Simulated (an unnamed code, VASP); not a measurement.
Pd in VASP and in the unnamed code

```xyz
2
Lattice="-2.8229 3.2156 1.2804 3.2156 -2.8229 1.2804 1.8300 1.8300 -0.5611" Properties=species:S:1:pos:R:3 pbc="T T T"
Pd    3.1668   -2.7741    1.2804
Pd   -0.3495    2.5722    0.9998
```

Alike in both runs: task single point; functional PBE; k mesh 14 × 14 × 13; occupations fermi-dirac, width 0.1 eV; no spin polarisation.

```csv
,VASP,unnamed code
version,VASP 6.6.1,unnamed code
potentials or method,"VASP PAW PBE potentials, release 64 (Pd)","plane waves (420 eV) with PAW, scalar-relativistic"
plane-wave cutoff (eV),500,420
valence electrons in the cell,20,36
```

The unnamed code gave:

```
pressure (GPa)                                                : 15.9
traceless stress, the component that is largest in VASP (GPa) : -0.83
```

Problem. What did VASP give for the same quantities?

Solution. Pressure (GPa): 15.5; traceless stress, the component that is largest in VASP (GPa): -0.82.

VASP's potentials hold 20 valence electrons a cell and the unnamed code's 36, so a difference there can come from the potentials and not from the codes.

Cost of the runs:

- unnamed code: 25 s of wall time on 1 thread of an Intel Xeon Platinum 8259CL (Skylake/Cascade Lake), started by `dft run input.yaml --threads 1 --pin off --max-ram 3584MiB --backend cpu --events-out ev --progress --plain --runs-dir out`.

Each time is that of a single run on a shared host, so it is rough. A time includes anything else that the run computed. The unnamed code was a development build.
